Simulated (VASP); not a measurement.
Crystal: Ba3Mo.

```xyz
4
Lattice="0.0000 3.9114 3.9114 3.9114 0.0000 3.9114 3.9114 3.9114 0.0000" Properties=species:S:1:pos:R:3 pbc="T T T"
Ba    1.9557    1.9557    1.9557
Ba    5.8670    5.8670    5.8670
Ba    3.9114    3.9114    3.9114
Mo    0.0000    0.0000    0.0000
```

The cell was generated, and may not be a known phase.

- Program: VASP 6.6.1
- Task: relaxation of cell and atoms
- Functional: PBE
- Potentials or basis: VASP PAW PBE potentials, release 64 (Ba_sv, Mo_sv)
- Cutoff: 500 eV
- k mesh: 4 × 4 × 4
- Occupations: gaussian, width 0.1 eV
- Spin: no spin polarisation

At the start: pressure 6.9 GPa; volume 29.92 Å³/atom.

Problem. Where does the relaxation end?

Solution. Over 3 steps the energy falls by 148.4 meV/atom and the volume is 37.89 Å³/atom (+26.6 %); space group Fm-3m (No. 225, to 0.1 Å) before and after.

Step by step:
```tsv
step	energy change (eV)	largest force (eV/Å)	pressure (GPa)	volume (Å³)
1	0.0000	0.0000	6.88	119.68
2	-0.5649	0.0000	1.22	143.35
3	-0.5938	0.0000	-0.05	151.56
```

Final structure:
```
Ba Mo
1.0
     0.00000    4.23172    4.23172
     4.23172    0.00000    4.23172
     4.23172    4.23172    0.00000
Ba Mo
3 1
Cartesian
  2.1159 2.1159 2.1159
  6.3476 6.3476 6.3476
  4.2317 4.2317 4.2317
  0.0000 0.0000 0.0000
```

Caveat: the volume moved by over 15 % at a fixed basis, so the end points are rough.

The PBE cell relaxation behind this (4 atoms in its input) needed 86 s (wall time) on one MPI rank of Intel Xeon 8481C. The command was `mpirun -np 1 vasp_std > vasp.out`. The host was shared, so the time is rough.
